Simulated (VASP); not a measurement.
Here is a VASP 6.6.1 calculation.

File INCAR:

```
SYSTEM = TiC
ALGO = Normal
EDIFF = 1E-8
ENCUT = 520
IBRION = 6
ISIF = 2
ISMEAR = -1
LASPH = .True.
LCHARG = .True.
LMIXTAU = .True.
LREAL = .False.
LWAVE = .False.
METAGGA = R2SCAN
NELM = 100
NFREE = 2
NSW = 1
POTIM = 0.015
PREC = Accurate
SIGMA = 0.15
```

KPOINTS

```
k-points
0
Gamma
  16 16 16
  0 0 0
```

File POSCAR:

```
TiC
1.0
    0.0000000000      2.1643510445      2.1643510445
    2.1643510445      0.0000000000      2.1643510445
    2.1643510445      2.1643510445      0.0000000000
Ti C
1 1
Direct
    0.0000000000      0.0000000000      0.0000000000
    0.5000000000      0.5000000000      0.5000000000
```

Potentials or basis: VASP PAW PBE potentials, release 64 (Ti_sv, C).

Launch:

```sh
$ cat potpaw_PBE.64/Ti_sv/POTCAR potpaw_PBE.64/C/POTCAR > POTCAR
$ mpirun -np 1 vasp_std > vasp.out
```

Q: Estimate the highest phonon frequency at Γ.

A: 515 cm⁻¹.

Phonon frequencies in cm⁻¹ (negative: imaginary):
| q point | frequencies |
| --- | --- |
| (0.000, 0.000, 0.000) | 0 0 0 515 515 515 |

Cost: a run of the r2SCAN phonon calculation behind this took 18 min (wall time) on one MPI rank of AMD EPYC 9R45 (Zen 5). The host was shared, so the time is rough.
